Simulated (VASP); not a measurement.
# CdI2: relaxation of cell and atoms with PBE+D4

The system is CdI2.

```
Cd I
1.0
     4.24355    0.00000    0.00000
    -2.12177    3.67502    0.00000
     0.00000    0.00000   20.49602
Cd I
3 6
Direct
  0.66667 0.33333 0.33289
  0.33333 0.66667 0.66711
  0.00000 0.00000 0.00000
  0.33333 0.66667 0.08438
  0.33333 0.66667 0.41726
  0.66667 0.33333 0.91562
  0.66667 0.33333 0.58274
  0.00000 0.00000 0.24854
  0.00000 0.00000 0.75146
```

* Program: VASP 6.6.1
* Task: relaxation of cell and atoms
* Functional: PBE
* Dispersion: D4
* Potentials or basis: VASP PAW PBE potentials, release 64 (Cd, I)
* Cutoff: 500 eV
* k mesh: 6 × 6 × 2
* Occupations: fermi-dirac, width 0.02 eV
* Spin: no spin polarisation
* Dipole correction: no
* Further INCAR settings: ALGO = Normal; EDIFF = 1e-07; IBRION = 2; EDIFFG = -0.005; NSW = 80; ISIF = 3

* Relaxed volume: 35.58 Å³/atom
* Relaxed cell: a = 4.246 Å, b = 4.246 Å, c = 20.506 Å, α = 90.00°, β = 90.00°, γ = 120.00°
* Space group after relaxing (to 0.1 Å): P-3m1 (No. 164)
* Energy gained by relaxing: 0.0 meV/atom
* Ionic steps: 3
* Pressure after relaxing: 0.0 GPa
* Band gap on the k mesh: 2.17 eV (least direct gap 2.30 eV)
* Dispersion energy per atom: -0.357 eV

The path:
| step | energy change (eV) | largest force (eV/Å) | pressure (GPa) | volume (Å³) |
| --- | --- | --- | --- | --- |
| 1 | 0.0000 | 0.0133 | 0.07 | 319.64 |
| 2 | -0.0001 | 0.0033 | -0.02 | 320.37 |
| 3 | -0.0001 | 0.0013 | 0.00 | 320.21 |

Final structure:
```cif
data_structure
_symmetry_space_group_name_H-M 'P 1'
_symmetry_Int_Tables_number 1
_cell_length_a 4.2463
_cell_length_b 4.2463
_cell_length_c 20.5060
_cell_angle_alpha 90.000
_cell_angle_beta 90.000
_cell_angle_gamma 120.000
_cell_volume 320.21
loop_
_atom_site_label
_atom_site_type_symbol
_atom_site_fract_x
_atom_site_fract_y
_atom_site_fract_z
_atom_site_occupancy
Cd1 Cd 0.66667 0.33333 0.33289 1
Cd2 Cd 0.33333 0.66667 0.66711 1
Cd3 Cd 0.00000 0.00000 0.00000 1
I1 I 0.33333 0.66667 0.08441 1
I2 I 0.33333 0.66667 0.41728 1
I3 I 0.66667 0.33333 0.91559 1
I4 I 0.66667 0.33333 0.58272 1
I5 I 0.00000 0.00000 0.24851 1
I6 I 0.00000 0.00000 0.75149 1
```

Levels at points of the mesh, in eV from the valence-band top:
| k point | band 35 | band 36 | band 37 | band 38 | band 39 | band 40 | band 41 | band 42 | band 43 | band 44 |
| --- | --- | --- | --- | --- | --- | --- | --- | --- | --- | --- |
| (0.00, 0.00, 0.00) | -0.13 | -0.04 | -0.04 | -0.04 | -0.04 | 2.41 | 3.34 | 3.34 | 4.44 | 4.51 |
| (0.50, 0.00, 0.00) | -0.61 | -0.39 | -0.38 | -0.26 | -0.13 | 2.17 | 2.47 | 2.58 | 4.75 | 5.05 |
| (0.00, 0.00, 0.50) | -0.12 | -0.11 | -0.11 | -0.01 | -0.01 | 2.75 | 2.76 | 3.61 | 4.46 | 4.47 |
| (0.50, 0.00, 0.50) | -0.49 | -0.43 | -0.31 | -0.21 | -0.21 | 2.21 | 2.31 | 2.68 | 4.88 | 4.93 |

Wall time 6 min on 1 thread of Intel(R) Xeon(R) Platinum 8488C (Sapphire Rapids), with other jobs on the host, peak memory 0.49 GiB.

Caveat: spin-orbit coupling is left out, which moves the levels of the heavy elements. A k mesh can miss the band edges.
